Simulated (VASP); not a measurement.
HfTa2N4:

```xyz
7
Lattice="2.9771 0.0000 0.0000 -1.4886 2.5783 0.0000 0.0000 0.0000 11.2307" Properties=species:S:1:pos:R:3 pbc="T T T"
Hf    0.0000    1.7189    6.0139
Ta    0.0000    1.7189    8.5205
Ta    0.0000    0.0000    2.7178
N     0.0000    1.7189    4.0911
N     0.0000    0.0000    7.1005
N     0.0000    0.0000    9.8526
N     0.0000    1.7189    1.3930
```

The cell was generated, and may not be a known phase.

- Program: VASP 6.6.1
- Task: relaxation of cell and atoms
- Functional: PBE
- Potentials or basis: VASP PAW PBE potentials, release 64 (Hf_pv, Ta_pv, N)
- Cutoff: 600 eV
- k mesh: 5 × 5 × 1
- Occupations: gaussian, width 0.15 eV
- Spin: no spin polarisation

At the start: pressure 20.3 GPa; volume 12.32 Å³/atom.

Q: How do energy, volume and symmetry change on relaxing?

A: Over 13 steps the energy falls by 545.8 meV/atom and the volume is 13.67 Å³/atom (+11.0 %); space group P3m1 (No. 156, to 0.1 Å) before and after.

Step by step:
```csv
step,energy change (eV),largest force (eV/Å),pressure (GPa),volume (Å³)
1,0.0000,10.4486,20.34,86.21
2,-1.9977,5.6541,-11.01,107.21
3,-3.3348,4.0381,-4.94,97.58
4,-3.3948,2.9526,7.04,94.83
5,-3.7212,1.2917,-0.15,96.16
6,-3.7903,0.5159,-0.50,95.87
7,-3.7903,0.5165,-0.50,95.87
8,-3.8147,0.2104,0.65,95.29
9,-3.8157,0.2049,0.96,95.15
10,-3.8184,0.2161,-0.84,95.99
11,-3.8198,0.1704,-0.19,95.68
12,-3.8207,0.1000,0.21,95.66
13,-3.8208,0.0757,0.14,95.67
```

Final structure:
```cif
data_structure
_symmetry_space_group_name_H-M 'P 1'
_symmetry_Int_Tables_number 1
_cell_length_a 3.0809
_cell_length_b 3.0809
_cell_length_c 11.6382
_cell_angle_alpha 90.000
_cell_angle_beta 90.000
_cell_angle_gamma 120.000
_cell_volume 95.67
loop_
_atom_site_label
_atom_site_type_symbol
_atom_site_fract_x
_atom_site_fract_y
_atom_site_fract_z
_atom_site_occupancy
Hf1 Hf 0.33333 0.66667 0.51974 1
Ta1 Ta 0.33333 0.66667 0.78187 1
Ta2 Ta 0.00000 0.00000 0.22966 1
N1 N 0.33333 0.66667 0.34592 1
N2 N 0.00000 0.00000 0.64930 1
N3 N 0.00000 0.00000 0.86474 1
N4 N 0.33333 0.66667 0.14277 1
```

Caveat: the k points lie up to 0.54 Å⁻¹ apart in the final cell; the relaxation stopped at a loose force limit of 0.08 eV/Å, so its end isn't a converged minimum.

Run time: the PBE cell relaxation behind this (7 atoms in its input) took 4.7 min of wall time on one MPI rank of Intel Xeon (Emerald Rapids). Launch command: `mpirun -np 1 vasp_std > vasp.out`. The host was shared with other jobs, which can slow a run.
